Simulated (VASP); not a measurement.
# MnPtCl6 (R-3) in VASP: further runs

Runs on MnPtCl6. Level: PBE. Tasks: single point.

All numbers are computed with VASP 6.6.1; they aren't measurements. Logs are shortened: lines on timing, memory, paths and dates and some standing lists are left out, and cuts for length are marked.

## 1. The cell of the first run

It takes space group R-3 (No. 148, trigonal). The conventional cell has a = 6.485 Å, b = 6.485 Å, c = 18.131 Å, α = 90.00°, β = 90.00°, γ = 120.00°. Cl (site symmetry 1) has 1 Pt at 2.42 Å and 1 Mn at 2.61 Å within 3.2 Å. Within 3.2 Å of Pt (site symmetry -3) lie 6 Cl at 2.42 Å. Mn (site symmetry -3) has 6 Cl at 2.61 Å within 3.4 Å.

## 2. Single point, PBE

File INCAR:

```
SYSTEM = MnPtCl6
PREC = Accurate
ENCUT = 500
EDIFF = 1E-6
ISMEAR = -1
SIGMA = 0.1
LREAL = .FALSE.
LASPH = .TRUE.
NELM = 120
ALGO = Normal
ISIF = 2
LWAVE = .FALSE.
LCHARG = .TRUE.
GGA = PE
LELF = .TRUE.
LVHAR = .TRUE.
NBANDS = 42
GGA_COMPAT = .FALSE.
```

File KPOINTS:

```
regular mesh
0
G
  4 4 4
  0 0 0
```

File POSCAR:

```
MnPtCl6
1.0
    6.4853230000      0.0000000000      0.0000000000
   -3.2426620000      5.6164550000      0.0000000000
    0.0000000000     -3.7442990000      6.0436200000
Cl Pt Mn
6 1 1
Direct
    0.2390000000      0.8880000000      0.7600000000
    0.8720000000      0.1110000000      0.7600000000
    0.6490000000      0.5210000000      0.7600000000
    0.7610000000      0.1120000000      0.2400000000
    0.1280000000      0.8890000000      0.2400000000
    0.3510000000      0.4790000000      0.2400000000
    0.0000000000      0.0000000000      0.0000000000
    0.5000000000      0.0000000000      0.5000000000
```

Potentials or basis: VASP PAW PBE potentials, release 64 (Cl, Pt, Mn_pv).

Run with:

```bash
$ cat potpaw_PBE.64/Cl/POTCAR potpaw_PBE.64/Pt/POTCAR potpaw_PBE.64/Mn_pv/POTCAR > POTCAR
$ mpirun -np 1 vasp_std > vasp.out
```

OUTCAR:

```text
SYSTEM = MnPtCl6
   PREC = Accurate
   ENCUT = 500
   EDIFF = 1E-6
   ISMEAR = -1
   LREAL = .FALSE.
   LASPH = .TRUE.
   NELM = 120
   ISIF = 2
   GGA = PE

 ion  position               nearest neighbor table
   1  0.239  0.888  0.760-   7 2.42   8 2.61
   2  0.872  0.111  0.760-   7 2.42   8 2.61
   3  0.649  0.521  0.760-   7 2.42   8 2.61
   4  0.761  0.112  0.240-   7 2.42   8 2.61
   5  0.128  0.889  0.240-   7 2.42   8 2.61
   6  0.351  0.479  0.240-   7 2.42   8 2.61
   7  0.000  0.000  0.000-   2 2.42   5 2.42   4 2.42   1 2.42   3 2.42   6 2.42
   8  0.500  0.000  0.500-   1 2.61   4 2.61   2 2.61   5 2.61   3 2.61   6 2.61

  LATTYP: Found a trigonal (rhomboedric) cell.
 ALAT       =     7.1095124755
 COS(alpha) =     0.5839419834

  Lattice vectors:

 A1 = (  -3.2426620000,   1.8721560000,   6.0436200000)
 A2 = (   0.0000000000,  -3.7442990000,   6.0436200000)
 A3 = (   3.2426610000,   1.8721560000,   6.0436200000)

Analysis of symmetry for initial positions (statically):
=====================================================================
 Subroutine PRICEL returns:
 Original cell was already a primitive cell.

 Routine SETGRP: Setting up the symmetry group for a
 trigonal (rhombohedral) supercell.

 Subroutine GETGRP returns: Found  6 space group operations
 (whereof  6 operations were pure point group operations)
 out of a pool of 12 trial point group operations.

The static configuration has the point symmetry S_6 .

Analysis of symmetry for dynamics (positions and initial velocities):
=====================================================================
 Subroutine PRICEL returns:
 Original cell was already a primitive cell.

 Routine SETGRP: Setting up the symmetry group for a
 trigonal (rhombohedral) supercell.

 Subroutine GETGRP returns: Found  6 space group operations
 (whereof  6 operations were pure point group operations)
 out of a pool of 12 trial point group operations.

The dynamic configuration has the point symmetry S_6 .

 Subroutine INISYM returns: Found  6 space group operations
 (whereof  6 operations are pure point group operations),
 and found     1 'primitive' translations

----------------------------------------------------------------------------------------

                                     Primitive cell

  volume of cell :     220.1360

  direct lattice vectors                    reciprocal lattice vectors
     6.485323000  0.000000000  0.000000000     0.154194325  0.089024140  0.055154526
    -3.242662000  5.616455000  0.000000000     0.000000000  0.178048253  0.110309036
     0.000000000 -3.744299000  6.043620000     0.000000000  0.000000000  0.165463745

  length of vectors
     6.485323000  6.485323709  7.109508964     0.186395303  0.209449907  0.165463745

  position of ions in fractional coordinates (direct lattice)
     0.239000000  0.888000000  0.760000000
     0.872000000  0.111000000  0.760000000
     0.649000000  0.521000000  0.760000000
     0.761000000  0.112000000  0.240000000
     0.128000000  0.889000000  0.240000000
     0.351000000  0.479000000  0.240000000
     0.000000000  0.000000000  0.000000000
     0.500000000  0.000000000  0.500000000

  ion indices of the primitive-cell ions
   primitive index   ion index
                 1           1
                 2           2
                 3           3
                 4           4
                 5           5
                 6           6
                 7           7
                 8           8

----------------------------------------------------------------------------------------

 KPOINTS: regular mesh

Automatic generation of k-mesh.
 Grid dimensions read from file:
 generate k-points for:    4    4    4

 Generating k-lattice:

  Cartesian coordinates                     Fractional coordinates (reciprocal lattice)
     0.038548581  0.022256035  0.013788632     0.250000000  0.000000000  0.000000000
     0.000000000  0.044512063  0.027577259     0.000000000  0.250000000  0.000000000
     0.000000000  0.000000000  0.041365936     0.000000000  0.000000000  0.250000000

  Length of vectors
     0.046598826  0.052362477  0.041365936

  Shift w.r.t. Gamma in fractional coordinates (k-lattice)
     0.000000000  0.000000000  0.000000000

 Subroutine IBZKPT returns following result:
 ===========================================

 Found     14 irreducible k-points:

 Following reciprocal coordinates:
            Coordinates               Weight
  0.000000  0.000000  0.000000      1.000000
  0.250000  0.000000 -0.000000      6.000000
  0.500000  0.000000 -0.000000      3.000000
  0.000000  0.250000  0.000000      6.000000
  0.250000  0.250000  0.000000      6.000000
  0.250000  0.250000  0.500000      6.000000
  0.500000  0.250000  0.000000      6.000000
  0.000000  0.500000  0.000000      3.000000
  0.000000  0.000000  0.250000      2.000000
  0.250000  0.000000  0.250000      6.000000
  0.500000  0.000000  0.250000      6.000000
  0.000000  0.250000  0.250000      6.000000
  0.250000  0.250000  0.250000      6.000000
  0.000000  0.000000  0.500000      1.000000
   k-points           NKPTS =     14   k-points in BZ     NKDIM =     14   number of bands    NBANDS=     42
   number of dos      NEDOS =    301   number of ions     NIONS =      8
   total plane-waves  NPLWV = 124416
   dimension x,y,z NGX =    48 NGY =   48 NGZ =   54
   dimension x,y,z NGXF=    96 NGYF=   96 NGZF=  108
   ions per type =               6   1   1
   NGX,Y,Z   is equivalent  to a cutoff of  12.30, 12.30, 12.63 a.u.
   NGXF,Y,Z  is equivalent  to a cutoff of  24.61, 24.61, 25.25 a.u.
 SYSTEM =  MnPtCl6
   PREC   = accura    normal or accurate (medium, high low for compatibility)
   ISTART =      0    job   : 0-new  1-cont  2-samecut
   ICHARG =      2    charge: 1-file 2-atom 10-const
   ISPIN  =      1    spin polarized calculation?
   LNONCOLLINEAR =      F non collinear calculations
   LSORBIT =      F    spin-orbit coupling
   LASPH  =      T    aspherical Exc in radial PAW
   ENCUT  =  500.0 eV  36.75 Ry    6.06 a.u.  11.82 11.82 12.96*2*pi/ulx,y,z
   NELM   =    120;   NELMIN=  2; NELMDL= -5     # of ELM steps
   EDIFF  = 0.1E-05   stopping-criterion for ELM
   LREAL  =      F    real-space projection
   EDIFFG = 0.1E-04   stopping-criterion for IOM
   NSW    =      0    number of steps for IOM
   IBRION =     -1    ionic relax: 0-MD 1-quasi-New 2-CG
   NFREE  =      0    steps in history (QN), initial steepest desc. (CG)
   ISIF   =      2    stress and relaxation
   ISYM   =      2    0-nonsym 1-usesym 2-fastsym
   POTIM  = 0.5000    time-step for ionic-motion
   TEBEG  =    0.0;   TEEND  =   0.0 temperature during run
   PSTRESS=    0.0 pullay stress
   NELECT =      65.0000    total number of electrons
   NUPDOWN=      -1.0000    fix difference up-down
   EMIN   =  10.00;   EMAX   =-10.00  energy-range for DOS
   EFERMI =   0.00;   METHOD = LEGACY
   ISMEAR =    -1;   SIGMA  =   0.10  broadening in eV -4-tet -1-fermi 0-gaus
   EFERMI_NEDOS =   21; number of points for ismear=-14 and -15
   IALGO  =     38    algorithm
   IMIX   =      4    mixing-type and parameters
     AMIX     =   0.40;   BMIX     =  1.00
     AMIX_MAG =   1.60;   BMIX_MAG =  1.00
  volume/ion in A,a.u.               =      27.52       185.69
  Fermi-wavevector in a.u.,A,eV,Ry     =   1.090140  2.060066 16.169234  1.188405
  Thomas-Fermi vector in A             =   2.226358
   LORBIT       =      0    0 simple, 1 ext, 2 COOP (PROOUT), +10 PAW based schemes
   GGA     = PE    functional components
   LHFCALC =     F    Hartree Fock is set to
   AEXX    =    0.0000 exact exchange contribution
   IVDW    =     0    specifies the selected vdW correction
   LEPSILON=     F    determine dielectric tensor
   LRPA    =     F    only Hartree local field effects (RPA)
 non-spin polarized calculation
  energy-cutoff  :      500.00
  volume of cell :      220.14
 maximum number of plane-waves:      5606
 NGX is ok and might be reduce to    48

 number of electron      65.0000015 magnetization

 Free energy of the ion-electron system (eV)
  ---------------------------------------------------
  ext. energy  EPLUGINS =         0.00000000
  ---------------------------------------------------
  free energy    TOTEN  =       -27.64574495 eV

  energy without entropy =      -27.27598429  energy(sigma->0) =      -27.46086462

 E-fermi :   0.6647     XC(G=0):  -8.1399

 val. band max:        0.6500434701   @ k =   0.2500   0.2500   0.2500
 cond. band min:       0.6664126558   @ k =   0.0000   0.5000   0.0000
 fundamental gap:      0.0163691857
 Fermi energy:         0.6647083451

 k-point     1 :       0.0000    0.0000    0.0000
  band No.  band energies     occupation
      1     -47.3767      2.00000
      2     -47.3053      2.00000
      3     -47.3053      2.00000
      4     -14.4531      2.00000
      5     -13.7733      2.00000
      6     -13.6781      2.00000
[... 34 lines left out ...]
     41       7.7113      0.00000
     42       7.7113      0.00000

 k-point     2 :       0.2500    0.0000   -0.0000
  band No.  band energies     occupation
      1     -47.3767      2.00000
      2     -47.3053      2.00000
      3     -47.3053      2.00000
      4     -14.3676      2.00000
      5     -13.7837      2.00000
      6     -13.7183      2.00000
[... 34 lines left out ...]
     41       8.2128      0.00000
     42       8.6186      0.00000

 k-point     3 :       0.5000    0.0000   -0.0000
  band No.  band energies     occupation
      1     -47.3767      2.00000
      2     -47.3053      2.00000
      3     -47.3053      2.00000
      4     -14.2371      2.00000
      5     -13.8992      2.00000
      6     -13.7417      2.00000
[... 34 lines left out ...]
     41       8.3165      0.00000
     42       9.1515      0.00000

 k-point     4 :       0.0000    0.2500    0.0000
  band No.  band energies     occupation
      1     -47.3767      2.00000
      2     -47.3053      2.00000
      3     -47.3053      2.00000
      4     -14.3512      2.00000
      5     -13.8011      2.00000
      6     -13.7237      2.00000
[... 394 lines left out ...]
     41       8.3315      0.00000
     42       8.7230      0.00000

 k-point    13 :       0.2500    0.2500    0.2500
  band No.  band energies     occupation
      1     -47.3767      2.00000
      2     -47.3053      2.00000
      3     -47.3053      2.00000
      4     -14.2009      2.00000
      5     -13.9031      2.00000
      6     -13.7466      2.00000
[... 34 lines left out ...]
     41       8.2776      0.00000
     42       8.8360      0.00000

 k-point    14 :       0.0000    0.0000    0.5000
  band No.  band energies     occupation
      1     -47.3767      2.00000
      2     -47.3054      2.00000
      3     -47.3053      2.00000
      4     -14.2877      2.00000
      5     -13.9767      2.00000
      6     -13.6950      2.00000
[... 34 lines left out ...]
     41       8.4591      0.00000
     42       9.4525      0.00000

------------------------ aborting loop because EDIFF is reached ----------------------------------------

  FORCE on cell =-STRESS in cart. coord.  units (eV):
  Direction    XX          YY          ZZ          XY          YZ          ZX
  --------------------------------------------------------------------------------------
  -------------------------------------------------------------------------------------
  Total       -6.7100081     -6.7100094    -11.1742161     -0.0000050     -0.0000080      0.0000006
  in kB      -48.8362811    -48.8362903    -81.3273465     -0.0000363     -0.0000583      0.0000045
  external PRESSURE =     -59.6666393 kB  Pullay stress =       0.0000000 kB

 VOLUME and BASIS-vectors are now :
 -----------------------------------------------------------------------------
  energy-cutoff  :      500.00
  volume of cell :      220.14
      direct lattice vectors                 reciprocal lattice vectors
     6.485323000  0.000000000  0.000000000     0.154194325  0.089024140  0.055154526
    -3.242662000  5.616455000  0.000000000     0.000000000  0.178048253  0.110309036
     0.000000000 -3.744299000  6.043620000     0.000000000  0.000000000  0.165463745

 POSITION                                       TOTAL-FORCE (eV/Angst)
 -----------------------------------------------------------------------------------
     -1.32949      2.14174      4.59315         0.546983      0.374292     -0.467706
      5.29527     -2.22224      4.59315        -0.597638      0.286555     -0.467706
      2.51955      0.08051      4.59315         0.050655     -0.660848     -0.467706
      4.57215     -0.26959      1.45047        -0.546983     -0.374292      0.467706
     -2.05261      4.09440      1.45047         0.597638     -0.286555      0.467706
      0.72311      1.79165      1.45047        -0.050655      0.660848      0.467706
      0.00000      0.00000      0.00000        -0.000000     -0.000000      0.000000
      3.24266     -1.87215      3.02181         0.000000     -0.000000      0.000000
 -----------------------------------------------------------------------------------
    total drift:                               -0.000000      0.000000     -0.000000

  FREE ENERGIE OF THE ION-ELECTRON SYSTEM (eV)
  ---------------------------------------------------
  free  energy   TOTEN  =       -27.6457449475 eV

  energy  without entropy=      -27.2759842862  energy(sigma->0) =      -27.46086462
```

Wall time 3.9 min (1 thread of Intel Xeon (Emerald Rapids), shared host); peak memory 0.41 GiB.

What came out:

```
Free energy            : -27.6457 eV
Pressure               : -6.0 GPa
Largest force          : 0.811 eV/Å
Band gap on the k mesh : zero (an odd number of electrons rules out a gap without spin polarisation)
```

Forces on the atoms (eV/Å):
```
Cl   0.547  0.374 -0.468
Cl  -0.598  0.287 -0.468
Cl   0.051 -0.661 -0.468
Cl  -0.547 -0.374  0.468
Cl   0.598 -0.287  0.468
Cl  -0.051  0.661  0.468
Pt   0.000  0.000  0.000
Mn   0.000  0.000  0.000
```

Caveat: the cell stands under tension; spin-orbit coupling is left out, which moves the levels of the heavy elements; an odd number of electrons without spin polarisation forces a metal; a magnetic or distorted state may lie lower; the run has no spin polarisation; semilocal functionals often make such compounds metallic where correlation or magnetic order opens a gap, which also shifts bond lengths. With open d or f shells a metallic result of PBE can be an artefact of self-interaction; +U or a hybrid may open a gap.

## 3. Single point, PBE

File INCAR:

```
ALGO = Normal ; EDIFF = 1E-6
ENCUT = 500 ; GGA = PE
GGA_COMPAT = False ; ISIF = 2
ISMEAR = -1 ; LASPH = True
LCHARG = False ; LREAL = False
LWAVE = False ; NBANDS = 42
NELM = 120 ; PREC = Accurate
SIGMA = 0.1
```

File KPOINTS:

```
k-points
0
Gamma
  4 4 4
```

POSCAR is that of step 2.

Potentials or basis: VASP PAW PBE potentials, release 64 (Cl, Pt, Mn_pv).

Run with:

```bash
$ cat potpaw_PBE.64/Cl/POTCAR potpaw_PBE.64/Pt/POTCAR potpaw_PBE.64/Mn_pv/POTCAR > POTCAR
$ mpirun -np 1 vasp_std > vasp.out
```

It took 3.3 min on 1 thread of Intel Xeon (Emerald Rapids), shared host; peak memory 0.41 GiB.

Results (log left out):

```
Free energy            : -27.6457 eV
Pressure               : -6.0 GPa
Largest force          : 0.811 eV/Å
Band gap on the k mesh : zero (an odd number of electrons rules out a gap without spin polarisation)
```

Forces on the atoms (eV/Å):
```
Cl   0.547  0.374 -0.468
Cl  -0.598  0.287 -0.468
Cl   0.051 -0.661 -0.468
Cl  -0.547 -0.374  0.468
Cl   0.598 -0.287  0.468
Cl  -0.051  0.661  0.468
Pt   0.000  0.000  0.000
Mn   0.000  0.000  0.000
```

Stress tensor (GPa, compression positive):
```
-4.88  0.00  0.00
 0.00 -4.88  0.00
 0.00  0.00 -8.13
```

Levels at points of the mesh, in eV from the Fermi level:
```tsv
k point	band 30	band 31	band 32	band 33	band 34	band 35	band 36	band 37
(0.00, 0.00, 0.00)	-1.34	-0.49	-0.49	-0.04	0.18	0.18	1.88	1.88
(0.50, 0.00, 0.00)	-0.89	-0.16	-0.12	-0.05	0.60	0.68	0.73	0.88
(0.00, 0.50, 0.00)	-0.99	-0.43	-0.19	0.00	0.16	0.30	0.68	1.87
(0.00, 0.00, 0.50)	-1.00	-0.11	-0.07	-0.07	0.60	0.60	0.76	0.76
```

Caveat: the cell stands under tension; spin-orbit coupling is left out, which moves the levels of the heavy elements; an odd number of electrons without spin polarisation forces a metal; a magnetic or distorted state may lie lower; the run has no spin polarisation; semilocal functionals often make such compounds metallic where correlation or magnetic order opens a gap, which also shifts bond lengths. With open d or f shells a metallic result of PBE can be an artefact of self-interaction; +U or a hybrid may open a gap.
